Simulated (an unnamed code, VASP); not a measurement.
# Two plane-wave programs on InGaO

File INCAR:

```
PREC = Accurate
ENCUT = 1340
EDIFF = 1E-7
ISMEAR = 0
SIGMA = 0.1
LREAL = F
LASPH = T
NELM = 120
ALGO = Normal
ISIF = 3
LWAVE = F
LCHARG = F
GGA = PE
IBRION = 2
NSW = 90
EDIFFG = -0.04
GGA_COMPAT = F
NELMIN = 4
```

File KPOINTS:

```
Automatic mesh
0
Gamma
  6 6 4
```

Contents of POSCAR:

```
InGaO
1.0
    3.9245335700      0.0000000000      0.0000000000
   -1.9622667800      3.3987457700      0.0000000000
    0.0000000000      0.0000000000      4.6838002000
In Ga O
1 1 1
Direct
    0.0000000000      0.0000000000      0.0000000000
    0.6666666700      0.3333333300      0.5000000000
    0.3333333300      0.6666666700      0.5000000000
```

Input for the unnamed code:

```yaml
crystal:
  lattice:
    - [3.92453357, 0.0, 0.0]
    - [-1.96226678, 3.39874577, 0.0]
    - [0.0, 0.0, 4.6838002]
  atoms:
    - { symbol: In, position: [0.0, 0.0, 0.0] }
    - { symbol: Ga, position: [0.66666667, 0.33333333, 0.5] }
    - { symbol: O, position: [0.33333333, 0.66666667, 0.5] }
basis:
  ecutwfc: 420
kpoints:
  mp_grid: { grid: [6, 6, 4] }
hamiltonian:
  xc: pbe
scf:
  occupations: { method: gaussian, width: 0.1 }
  lower_state_search: "off"
output:
  forces: true
  stress: true
  eigenvalues: true
relax:
  adjacent_minimum: "off"
  f_tol: 0.04
  max_steps: 70
  cell: { stress_tol: 0.4 }
```

Change from the starting cell: species swapped into the SrSiNi type (P-6m2, No. 187).

Alike in both runs: task relaxation of cell and atoms; functional PBE; k mesh 6 × 6 × 4; occupations gaussian, width 0.1 eV; no spin polarisation.

|  | VASP | unnamed code |
| --- | --- | --- |
| version | VASP 6.6.1 | unnamed code |
| potentials or method | VASP PAW PBE potentials, release 64 (In_d, Ga_d, O_h) | scalar-relativistic, plane waves, PAW |
| plane-wave cutoff (eV) | 1340 | 420 |
| valence electrons in the cell | 32 | 32 |

VASP gave:

```
gap on the k mesh at the Fermi level, each at its own relaxed structure (eV)  : none
relaxed volume (Å³/atom)                                                      : 19.56
relaxed length of the cell vector where the two differ most in proportion (Å) : 5.796
```

Task: Which values does the unnamed code return?

Result: gap on the k mesh at the Fermi level, each at its own relaxed structure (eV): none; relaxed volume (Å³/atom): 19.44; relaxed length of the cell vector where the two differ most in proportion (Å): 5.734.

A gap of «none» marks a metal or a gap that the smearing closes.

Time and hardware:

- unnamed code: 61 s of wall time on 1 thread of an Intel Xeon at 2.7 GHz, started by `dft run input.yaml --threads 1 --pin off --max-ram 2560MiB --backend cpu --events-out ev --progress --plain --runs-dir out`.

Each time is that of a single run on a host shared with other jobs, which can slow it. The unnamed code's time covers its whole relaxation, of 12 steps. The unnamed code was a development build. These times show the scale of the cost.
